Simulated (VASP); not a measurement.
# Al (P6_3/mmc) in VASP: notebook, part 2 of 2

VASP 6.6.1. The steps go on from the part before.

**4. Relaxation of cell and atoms, PBEsol, target pressure -1.2 GPa, at which the enthalpy is minimised**

This run uses another cell than the first one, of 16.44 Å³/atom.

Input file INCAR:

```
PREC = Accurate
ENCUT = 500
EDIFF = 1E-7
ISMEAR = -1
SIGMA = 0.08
LREAL = F
LASPH = T
NELM = 120
ALGO = Normal
ISIF = 3
LWAVE = F
LCHARG = F
GGA = PS
IBRION = 2
NSW = 60
EDIFFG = -0.005
PSTRESS = -12.0
GGA_COMPAT = F
NELMIN = 4
```

Input file KPOINTS:

```
regular mesh
0
Gamma
  15 15 8
```

Input file POSCAR:

```
Al
1.0
    2.8614885621      0.0000000000      0.0000000000
   -1.4307442810      2.4781217874      0.0000000000
    0.0000000000      0.0000000000      4.6356114706
Al
2
Direct
    0.3333333333      0.6666666667      0.2500000000
    0.6666666667      0.3333333333      0.7500000000
```

Potentials or basis: VASP PAW PBE potentials, release 64 (Al).

On the command line:

```
> cat potpaw_PBE.64/Al/POTCAR > POTCAR
> mpirun -np 1 vasp_std > vasp.out
```

OUTCAR:

```text
PREC = Accurate
   ENCUT = 500
   EDIFF = 1E-7
   ISMEAR = -1
   LREAL = F
   LASPH = T
   NELM = 120
   ISIF = 3
   GGA = PS
   IBRION = 2
   NSW = 60
   EDIFFG = -0.005
   PSTRESS = -12.0
   NELMIN = 4

 ion  position               nearest neighbor table
   1  0.333  0.667  0.250-   2 2.85   2 2.85   2 2.85   2 2.85   2 2.85   2 2.85
   2  0.667  0.333  0.750-   1 2.85   1 2.85   1 2.85   1 2.85   1 2.85   1 2.85

  LATTYP: Found a hexagonal cell.
 ALAT       =     2.8614885621
 C/A-ratio  =     1.6200000000

  Lattice vectors:

 A1 = (   2.8614885621,   0.0000000000,   0.0000000000)
 A2 = (  -1.4307442810,   2.4781217874,   0.0000000000)
 A3 = (   0.0000000000,   0.0000000000,   4.6356114706)

Analysis of symmetry for initial positions (statically):
=====================================================================
 Subroutine PRICEL returns:
 Original cell was already a primitive cell.

 Routine SETGRP: Setting up the symmetry group for a
 hexagonal supercell.

 Subroutine GETGRP returns: Found 24 space group operations
 (whereof 12 operations were pure point group operations)
 out of a pool of 24 trial point group operations.

The static configuration has the point symmetry D_3d.
 The point group associated with its full space group is D_6h.

Analysis of symmetry for dynamics (positions and initial velocities):
=====================================================================
 Subroutine PRICEL returns:
 Original cell was already a primitive cell.

 Routine SETGRP: Setting up the symmetry group for a
 hexagonal supercell.

 Subroutine GETGRP returns: Found 24 space group operations
 (whereof 12 operations were pure point group operations)
 out of a pool of 24 trial point group operations.

The dynamic configuration has the point symmetry D_3d.
 The point group associated with its full space group is D_6h.

 Subroutine INISYM returns: Found 24 space group operations
[... 126 lines left out ...]
   LEPSILON=     F    determine dielectric tensor
   LRPA    =     F    only Hartree local field effects (RPA)
 conjugate gradient relaxation of ions
 non-spin polarized calculation
  energy-cutoff  :      500.00
  volume of cell :       32.87
 maximum number of plane-waves:       845
 NGX is ok and might be reduce to    24

--------------------------------------- Ionic step        1  -------------------------------------------

 number of electron       6.0000000 magnetization

 Free energy of the ion-electron system (eV)
  ---------------------------------------------------
  ext. energy  EPLUGINS =         0.00000000
  ---------------------------------------------------
  free energy    TOTEN  =        -8.12821874 eV

  energy without entropy =       -8.11286092  energy(sigma->0) =       -8.12053983

------------------------ aborting loop because EDIFF is reached ----------------------------------------

  FORCE on cell =-STRESS in cart. coord.  units (eV):
  Direction    XX          YY          ZZ          XY          YZ          ZX
  --------------------------------------------------------------------------------------
  -------------------------------------------------------------------------------------
  Total       -0.2058533     -0.2058533      0.1059379     -0.0000000      0.0000000      0.0000000
  in kB      -10.0333666    -10.0333666      5.1634533     -0.0000000      0.0000000      0.0000000
  external PRESSURE =       7.0322400 kB  Pullay stress =     -12.0000000 kB
[... 215 lines left out ...]
--------------------------------------- Ionic step        7  -------------------------------------------

 number of electron       6.0000000 magnetization

 Free energy of the ion-electron system (eV)
  ---------------------------------------------------
  ext. energy  EPLUGINS =         0.00000000
  ---------------------------------------------------
  free energy    TOTEN  =        -8.12866579 eV

  energy without entropy =       -8.11229370  energy(sigma->0) =       -8.12047974

 E-fermi :   7.8999     XC(G=0): -10.2363

 val. band max:        7.8882704476   @ k =   0.3333   0.0667   0.5000
 cond. band min:       7.9020072507   @ k =   0.3333   0.0000   0.1250
 fundamental gap:      0.0137368031
 Fermi energy:         7.8999131083

 k-point     1 :       0.0000    0.0000    0.0000
  band No.  band energies     occupation
      1      -3.2029      2.00000
      2       3.2579      2.00000
      3       3.3747      2.00000
      4      18.5827      0.00000
      5      18.5827      0.00000
      6      18.9636      0.00000
      7      18.9636      0.00000
[... 221 lines left out ...]
 k-point    24 :       0.4000    0.2000    0.0000
  band No.  band energies     occupation
      1       3.3381      2.00000
      2       3.5006      2.00000
      3       7.8272      1.42580
      4       9.1531      0.00000
      5       9.5320      0.00000
      6      10.0056      0.00000
      7      10.8188      0.00000

 [... further k-points ...]

------------------------ aborting loop because EDIFF is reached ----------------------------------------

  FORCE on cell =-STRESS in cart. coord.  units (eV):
  Direction    XX          YY          ZZ          XY          YZ          ZX
  --------------------------------------------------------------------------------------
  -------------------------------------------------------------------------------------
  Total       -0.2476117     -0.2476117     -0.2476767     -0.0000000      0.0000000      0.0000000
  in kB      -11.9507504    -11.9507504    -11.9538880     -0.0000000      0.0000000      0.0000000
  external PRESSURE =       0.0482038 kB  Pullay stress =     -12.0000000 kB
[... 21 lines left out ...]
  energy  without entropy=       -8.1122936954  energy(sigma->0) =       -8.12047974

  enthalpy is  TOTEN    =        -8.3772978608 eV   P V=       -0.2486320735

 reached required accuracy - stopping structural energy minimisation
```

Wall time 63 s (1 thread of Intel Xeon 8481C, shared host); peak memory 0.16 GiB.

What came out:

```yaml
Free_energy: -8.1287 eV
Relaxed_volume: 16.60 Å³/atom
Relaxed_cell: a = 2.852 Å, b = 2.852 Å, c = 4.713 Å, α = 90.00°, β = 90.00°, γ = 120.00°
Space_group_after_relaxing_to_0.1_Å: P6_3/mmc (No. 194)
Energy_change_on_relaxing_the_run_minimises_the_enthalpy: -0.2 meV/atom
Ionic_steps: 7
Pressure_after_relaxing: -1.2 GPa
Band_gap_on_the_k_mesh: zero (bands 3 and 4 overlap by 7.21 eV)
```

Step by step:
```tsv
step	energy change (eV)	largest force (eV/Å)	pressure (GPa)	volume (Å³)
1	0.0000	0.0000	-0.50	32.87
2	0.0006	0.0000	-1.28	33.22
3	0.0015	0.0000	-1.60	33.36
4	0.0001	0.0000	-1.36	33.27
5	-0.0002	0.0000	-1.27	33.23
6	-0.0002	0.0000	-1.26	33.23
7	-0.0004	0.0000	-1.20	33.20
```

Final structure:
```yaml
crystal:
  lattice:
    - [2.85202, 0.00000, 0.00000]
    - [-1.42601, 2.46992, 0.00000]
    - [0.00000, 0.00000, 4.71250]
  atoms:
    - { symbol: Al, position: [0.33333, 0.66667, 0.25000] }
    - { symbol: Al, position: [0.66667, 0.33333, 0.75000] }
```

Caveat: the cell is relaxed towards a set pressure, so the run minimises the enthalpy, not the energy; the PAW data sets were made with another functional, which shifts forces and pressure a little.

**5. Overview**

```csv
task,cell,gap on the mesh (eV),pressure (GPa)
single point,"a = 2.852, b = 2.852, c = 4.712 Å, angles 90.0, 90.0, 120.0°, 2 atoms",none,-1.2
single point,"a = 2.852, b = 2.852, c = 4.711 Å, angles 90.0, 90.0, 120.0°, 2 atoms",none,-1.1
relaxation of cell and atoms,"relaxed to -1.2 GPa from a = 2.861, b = 2.861, c = 4.636 Å, angles 90.0, 90.0, 120.0°, 2 atoms",none,-1.2
```

Alike in all rows: level PBEsol; potentials or basis VASP PAW PBE potentials, release 64 (Al); no spin polarisation; k mesh 15 × 15 × 8; cutoff (eV) 500; smearing fermi-dirac 0.08 eV.

Caveats: the PAW data sets were made with another functional, which shifts forces and pressure a little; the cell is relaxed towards a set pressure, so the run minimises the enthalpy, not the energy (at least some runs).

Absolute energies hang on the potentials; compare differences alone.
